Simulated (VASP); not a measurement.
# V2I (P6/mmm) in VASP: notebook

Runs on V2I. Level: r2SCAN. Tasks: single point.

All numbers are computed with VASP 6.6.1; they aren't measurements. Logs are shortened: lines on timing, memory, paths and dates and some standing lists are left out, and cuts for length are marked.

## Step 1: The cell of the first run

Symmetry: P6/mmm, No. 191, hexagonal system. The conventional cell has a = 4.216 Å, b = 4.216 Å, c = 3.414 Å, α = 90.00°, β = 90.00°, γ = 120.00°. V (site symmetry -6m2) has 3 V at 2.43 Å and 6 I at 2.97 Å within 3.2 Å. Within 3.9 Å of I (site symmetry 6/mmm) lie 12 V at 2.97 Å and 2 I at 3.41 Å.

## Step 2: Single point, r2SCAN

POSCAR

```
V2I
1.0
    4.2161642383      0.0000000000      0.0000000000
   -2.1080821192      3.6513053369      0.0000000000
    0.0000000000      0.0000000000      3.4140655976
V I
2 1
Direct
    0.3333333333      0.6666666667      0.5000000000
    0.6666666667      0.3333333333      0.5000000000
    0.0000000000      0.0000000000      0.0000000000
```

INCAR.step1

```
SYSTEM = V2I
PREC = Accurate
ENCUT = 520
ISMEAR = 0
SIGMA = 0.1
LREAL = .FALSE.
LASPH = .TRUE.
NELM = 60
NBANDS = 24
GGA = PE
ALGO = Normal
EDIFF = 1E-4
LWAVE = .TRUE.
LCHARG = .FALSE.
```

INCAR.step2

```
SYSTEM = V2I
PREC = Accurate
ENCUT = 520
EDIFF = 1E-6
ISMEAR = 0
SIGMA = 0.1
LREAL = .FALSE.
LASPH = .TRUE.
NELM = 60
ALGO = Normal
ISIF = 2
LWAVE = .FALSE.
LCHARG = .FALSE.
METAGGA = R2SCAN
LMIXTAU = .TRUE.
NBANDS = 24
ISTART = 1
```

KPOINTS

```
regular mesh
0
G
  6 6 4
  0 0 0
```

Potentials or basis: VASP PAW PBE potentials, release 64 (V_sv, I).

The run is started by

```console
$ cat potpaw_PBE.64/V_sv/POTCAR potpaw_PBE.64/I/POTCAR > POTCAR
$ cp INCAR.step1 INCAR
$ mpirun -np 1 vasp_std > vasp.out
$ cp INCAR.step2 INCAR
$ mpirun -np 1 vasp_std > vasp.out
```

OUTCAR:

```text
SYSTEM = V2I
   PREC = Accurate
   ENCUT = 520
   EDIFF = 1E-6
   ISMEAR = 0
   LREAL = .FALSE.
   LASPH = .TRUE.
   NELM = 60
   ISIF = 2
   METAGGA = R2SCAN
   ISTART = 1

 ion  position               nearest neighbor table
   1  0.333  0.667  0.500-   2 2.43   2 2.43   2 2.43   3 2.97   3 2.97   3 2.97   3 2.97   3 2.97
                             3 2.97
   2  0.667  0.333  0.500-   1 2.43   1 2.43   1 2.43   3 2.97   3 2.97   3 2.97   3 2.97   3 2.97
                             3 2.97
   3  0.000  0.000  0.000-   1 2.97   2 2.97   1 2.97   2 2.97   2 2.97   2 2.97   1 2.97   1 2.97
                             2 2.97   2 2.97   1 2.97   1 2.97

  LATTYP: Found a hexagonal cell.
 ALAT       =     4.2161642383
 C/A-ratio  =     0.8097563104

  Lattice vectors:

 A1 = (   4.2161642383,   0.0000000000,   0.0000000000)
 A2 = (  -2.1080821192,   3.6513053369,   0.0000000000)
 A3 = (   0.0000000000,   0.0000000000,   3.4140655976)

Analysis of symmetry for initial positions (statically):
=====================================================================
 Subroutine PRICEL returns:
 Original cell was already a primitive cell.

 Routine SETGRP: Setting up the symmetry group for a
 hexagonal supercell.

 Subroutine GETGRP returns: Found 24 space group operations
 (whereof 24 operations were pure point group operations)
 out of a pool of 24 trial point group operations.

The static configuration has the point symmetry D_6h.

Analysis of symmetry for dynamics (positions and initial velocities):
=====================================================================
 Subroutine PRICEL returns:
 Original cell was already a primitive cell.

 Routine SETGRP: Setting up the symmetry group for a
 hexagonal supercell.

 Subroutine GETGRP returns: Found 24 space group operations
 (whereof 24 operations were pure point group operations)
 out of a pool of 24 trial point group operations.

The dynamic configuration has the point symmetry D_6h.

 Subroutine INISYM returns: Found 24 space group operations
 (whereof 24 operations are pure point group operations),
 and found     1 'primitive' translations

----------------------------------------------------------------------------------------

                                     Primitive cell

  volume of cell :      52.5578

  direct lattice vectors                    reciprocal lattice vectors
     4.216164238  0.000000000  0.000000000     0.237182411  0.136937329  0.000000000
    -2.108082119  3.651305337  0.000000000     0.000000000  0.273874658  0.000000000
     0.000000000  0.000000000  3.414065598     0.000000000  0.000000000  0.292905913

  length of vectors
     4.216164238  4.216164238  3.414065598     0.273874658  0.273874658  0.292905913

  position of ions in fractional coordinates (direct lattice)
     0.333333333  0.666666667  0.500000000
     0.666666667  0.333333333  0.500000000
     0.000000000  0.000000000  0.000000000

  ion indices of the primitive-cell ions
   primitive index   ion index
                 1           1
                 2           2
                 3           3

----------------------------------------------------------------------------------------

 KPOINTS: regular mesh

Automatic generation of k-mesh.
 Grid dimensions read from file:
 generate k-points for:    6    6    4

 Generating k-lattice:

  Cartesian coordinates                     Fractional coordinates (reciprocal lattice)
     0.039530402  0.022822888  0.000000000     0.166666667  0.000000000  0.000000000
     0.000000000  0.045645776  0.000000000     0.000000000  0.166666667  0.000000000
     0.000000000  0.000000000  0.073226478     0.000000000  0.000000000  0.250000000

  Length of vectors
     0.045645776  0.045645776  0.073226478

  Shift w.r.t. Gamma in fractional coordinates (k-lattice)
     0.000000000  0.000000000  0.000000000

 Subroutine IBZKPT returns following result:
 ===========================================

 Found     21 irreducible k-points:

 Following reciprocal coordinates:
            Coordinates               Weight
  0.000000  0.000000  0.000000      1.000000
  0.166667  0.000000  0.000000      6.000000
  0.333333  0.000000  0.000000      6.000000
  0.500000  0.000000  0.000000      3.000000
  0.166667  0.166667  0.000000      6.000000
  0.333333  0.166667  0.000000     12.000000
[... 13 lines left out ...]
  0.333333  0.166667  0.500000     12.000000
  0.333333  0.333333  0.500000      2.000000
   k-points           NKPTS =     21   k-points in BZ     NKDIM =     21   number of bands    NBANDS=     24
   number of dos      NEDOS =    301   number of ions     NIONS =      3
   total plane-waves  NPLWV =  28672
   dimension x,y,z NGX =    32 NGY =   32 NGZ =   28
   dimension x,y,z NGXF=    64 NGYF=   64 NGZF=   56
   ions per type =               2   1
   NGX,Y,Z   is equivalent  to a cutoff of  12.62, 12.62, 13.63 a.u.
   NGXF,Y,Z  is equivalent  to a cutoff of  25.24, 25.24, 27.27 a.u.
 SYSTEM =  V2I
   PREC   = accura    normal or accurate (medium, high low for compatibility)
   ISTART =      1    job   : 0-new  1-cont  2-samecut
   ICHARG =      0    charge: 1-file 2-atom 10-const
   ISPIN  =      1    spin polarized calculation?
   LNONCOLLINEAR =      F non collinear calculations
   LSORBIT =      F    spin-orbit coupling
   LASPH  =      T    aspherical Exc in radial PAW
   ENCUT  =  520.0 eV  38.22 Ry    6.18 a.u.   7.84  7.84  6.35*2*pi/ulx,y,z
   NELM   =     60;   NELMIN=  2; NELMDL=  0     # of ELM steps
   EDIFF  = 0.1E-05   stopping-criterion for ELM
   LREAL  =      F    real-space projection
[... 7 lines left out ...]
   TEBEG  =    0.0;   TEEND  =   0.0 temperature during run
   PSTRESS=    0.0 pullay stress
   NELECT =      33.0000    total number of electrons
   NUPDOWN=      -1.0000    fix difference up-down
   EMIN   =  10.00;   EMAX   =-10.00  energy-range for DOS
   EFERMI =   0.00;   METHOD = LEGACY
   ISMEAR =     0;   SIGMA  =   0.10  broadening in eV -4-tet -1-fermi 0-gaus
   EFERMI_NEDOS =   21; number of points for ismear=-14 and -15
   IALGO  =     38    algorithm
   IMIX   =      4    mixing-type and parameters
     AMIX     =   0.40;   BMIX     =  1.00
     AMIX_MAG =   1.60;   BMIX_MAG =  1.00
  volume/ion in A,a.u.               =      17.52       118.23
  Fermi-wavevector in a.u.,A,eV,Ry     =   1.401846  2.649105 26.737790  1.965172
  Thomas-Fermi vector in A             =   2.524667
   LORBIT       =      0    0 simple, 1 ext, 2 COOP (PROOUT), +10 PAW based schemes
   METAGGA = R2SCAN    functional components
   LHFCALC =     F    Hartree Fock is set to
   AEXX    =    0.0000 exact exchange contribution
   IVDW    =     0    specifies the selected vdW correction
   LEPSILON=     F    determine dielectric tensor
   LRPA    =     F    only Hartree local field effects (RPA)
 non-spin polarized calculation
 Gauss-broadening in eV      SIGMA  =   0.10
  energy-cutoff  :      520.00
  volume of cell :       52.56
 maximum number of plane-waves:      1440
 NGX is ok and might be reduce to    32
   NGX = 15   NGY = 15   NGZ = 13

 number of electron      33.0000008 magnetization

 Free energy of the ion-electron system (eV)
  ---------------------------------------------------
  ext. energy  EPLUGINS =         0.00000000
  ---------------------------------------------------
  free energy    TOTEN  =       -49.35976994 eV

  energy without entropy =      -49.33079132  energy(sigma->0) =      -49.34528063

 E-fermi :  10.9462     XC(G=0): -12.5679

 val. band max:       10.9334703259   @ k =   0.1667   0.0000   0.0000
 cond. band min:      10.9682219856   @ k =   0.3333   0.0000   0.2500
 fundamental gap:      0.0347516597
 Fermi energy:        10.9461955081

 k-point     1 :       0.0000    0.0000    0.0000
  band No.  band energies     occupation
      1     -55.5391      2.00000
      2     -55.2643      2.00000
      3     -28.5269      2.00000
      4     -28.5269      2.00000
      5     -28.4454      2.00000
      6     -28.2434      2.00000
[... 16 lines left out ...]
     23      13.0659      0.00000
     24      14.7589      0.00000

 k-point     2 :       0.1667    0.0000    0.0000
  band No.  band energies     occupation
      1     -55.5232      2.00000
      2     -55.2808      2.00000
      3     -28.5456      2.00000
      4     -28.4921      2.00000
      5     -28.4334      2.00000
      6     -28.2554      2.00000
[... 16 lines left out ...]
     23      13.1221      0.00000
     24      15.3937      0.00000

 k-point     3 :       0.3333    0.0000    0.0000
  band No.  band energies     occupation
      1     -55.4818      2.00000
      2     -55.3232      2.00000
      3     -28.5805      2.00000
      4     -28.4088      2.00000
      5     -28.4024      2.00000
      6     -28.2861      2.00000
[... 16 lines left out ...]
     23      13.3036      0.00000
     24      16.5118      0.00000

 k-point     4 :       0.5000    0.0000    0.0000
  band No.  band energies     occupation
      1     -55.4485      2.00000
      2     -55.3569      2.00000
      3     -28.5968      2.00000
      4     -28.3776      2.00000
      5     -28.3543      2.00000
      6     -28.3108      2.00000
[... 16 lines left out ...]
     23      13.3723      0.00000
     24      17.0924      0.00000

 k-point     5 :       0.1667    0.1667    0.0000
  band No.  band energies     occupation
      1     -55.4939      2.00000
      2     -55.3108      2.00000
      3     -28.5796      2.00000
      4     -28.4206      2.00000
      5     -28.4115      2.00000
      6     -28.2771      2.00000
[... 370 lines left out ...]
 k-point    19 :       0.1667    0.1667    0.5000
  band No.  band energies     occupation
      1     -55.4907      2.00000
      2     -55.3081      2.00000
      3     -28.5722      2.00000
      4     -28.4631      2.00000
      5     -28.4142      2.00000
      6     -28.3164      2.00000
[... 16 lines left out ...]
     23      14.7068      0.00000
     24      15.5790      0.00000

 k-point    20 :       0.3333    0.1667    0.5000
  band No.  band energies     occupation
      1     -55.4454      2.00000
      2     -55.3541      2.00000
      3     -28.6055      2.00000
      4     -28.4259      2.00000
      5     -28.3527      2.00000
      6     -28.3063      2.00000
[... 16 lines left out ...]
     23      13.3863      0.00000
     24      14.5599      0.00000

 k-point    21 :       0.3333    0.3333    0.5000
  band No.  band energies     occupation
      1     -55.3999      2.00000
      2     -55.3999      2.00000
      3     -28.6270      2.00000
      4     -28.3892      2.00000
      5     -28.3892      2.00000
      6     -28.1483      2.00000
[... 16 lines left out ...]
     23      13.1214      0.00000
     24      14.6098      0.00000

------------------------ aborting loop because EDIFF is reached ----------------------------------------

  FORCE on cell =-STRESS in cart. coord.  units (eV):
  Direction    XX          YY          ZZ          XY          YZ          ZX
  --------------------------------------------------------------------------------------
  -------------------------------------------------------------------------------------
  Total        0.1516161      0.1516161      0.0399147     -0.0000000      0.0000000      0.0000000
  in kB        4.6218758      4.6218758      1.2167622     -0.0000000      0.0000000      0.0000000
  external PRESSURE =       3.4868380 kB  Pullay stress =       0.0000000 kB

 VOLUME and BASIS-vectors are now :
 -----------------------------------------------------------------------------
  energy-cutoff  :      520.00
  volume of cell :       52.56
      direct lattice vectors                 reciprocal lattice vectors
     4.216164238  0.000000000  0.000000000     0.237182411  0.136937329  0.000000000
    -2.108082119  3.651305337  0.000000000     0.000000000  0.273874658  0.000000000
     0.000000000  0.000000000  3.414065598     0.000000000  0.000000000  0.292905913

 POSITION                                       TOTAL-FORCE (eV/Angst)
 -----------------------------------------------------------------------------------
     -0.00000      2.43420      1.70703         0.000000      0.000000      0.000000
      2.10808      1.21710      1.70703        -0.000000     -0.000000      0.000000
      0.00000      0.00000      0.00000        -0.000000     -0.000000      0.000000
 -----------------------------------------------------------------------------------
    total drift:                               -0.000000      0.000000     -0.000000

  FREE ENERGIE OF THE ION-ELECTRON SYSTEM (eV)
  ---------------------------------------------------
  free  energy   TOTEN  =       -49.3597699430 eV

  energy  without entropy=      -49.3307913157  energy(sigma->0) =      -49.34528063
```

It took 34 s on 1 thread of Intel Xeon 6975P-C (Granite Rapids), shared host; peak memory 0.18 GiB.

What came out:

| Quantity | Value |
| --- | --- |
| Free energy | -49.3598 eV |
| Pressure | 0.3 GPa |

Caveat: the k points lie up to 0.46 Å⁻¹ apart; the PAW data sets were made with another functional, which shifts forces and pressure a little; spin-orbit coupling is left out, which moves the levels of the heavy elements; an odd number of electrons without spin polarisation forces a metal; a magnetic or distorted state may lie lower; the run has no spin polarisation.

## Step 3: Single point, r2SCAN

This run uses another cell than the first one, of 17.45 Å³/atom, 0.996 times its volume.

POSCAR

```
V2I
1.0
    4.2044515502      0.0000000000      0.0000000000
   -2.1022257751      3.6411618514      0.0000000000
    0.0000000000      0.0000000000      3.4197174598
V I
2 1
Direct
    0.3333333333      0.6666666667      0.5000000000
    0.6666666667      0.3333333333      0.5000000000
    0.0000000000      0.0000000000      0.0000000000
```

INCAR.step1

```
SYSTEM = V2I
PREC = Accurate
ENCUT = 520
ISMEAR = 0
SIGMA = 0.1
LREAL = .False.
LASPH = .True.
NELM = 100
NBANDS = 24
GGA = PE
ALGO = Normal
EDIFF = 1E-4
LWAVE = .True.
LCHARG = .False.
```

INCAR.step2

```
SYSTEM = V2I
PREC = Accurate
ENCUT = 520
EDIFF = 1E-6
ISMEAR = 0
SIGMA = 0.1
LREAL = .False.
LASPH = .True.
NELM = 100
ALGO = Normal
ISIF = 2
LWAVE = .False.
LCHARG = .True.
METAGGA = R2SCAN
LMIXTAU = .True.
LELF = .True.
LVHAR = .True.
NBANDS = 24
ISTART = 1
```

KPOINTS

```
Automatic mesh
0
Gamma
  6 6 6
  0 0 0
```

Potentials or basis: VASP PAW PBE potentials, release 64 (V_sv, I).

The run is started by

```console
$ cat potpaw_PBE.64/V_sv/POTCAR potpaw_PBE.64/I/POTCAR > POTCAR
$ cp INCAR.step1 INCAR
$ mpirun -np 1 vasp_std > vasp.out
$ cp INCAR.step2 INCAR
$ mpirun -np 1 vasp_std > vasp.out
```

Run time: 43 s. Hardware: 1 thread of Intel Xeon 6975P-C (Granite Rapids), shared host; peak memory 0.19 GiB.

Results (log left out):

- Free energy: -49.3966 eV
- Pressure: 0.3 GPa

Levels at points of the mesh, in eV from the Fermi level:
```tsv
k point	band 14	band 15	band 16	band 17	band 18	band 19
(0.00, 0.00, 0.00)	-0.79	-0.36	-0.36	-0.19	-0.19	0.32
(0.50, 0.00, 0.00)	-1.08	-1.03	-0.72	-0.60	1.10	1.96
(0.00, 0.00, 0.50)	-1.82	-1.05	-1.05	0.18	0.18	0.44
(0.50, 0.00, 0.50)	-1.32	-1.12	-0.43	1.63	1.82	1.91
```

Caveat: the PAW data sets were made with another functional, which shifts forces and pressure a little; spin-orbit coupling is left out, which moves the levels of the heavy elements; an odd number of electrons without spin polarisation forces a metal; a magnetic or distorted state may lie lower; the run has no spin polarisation.
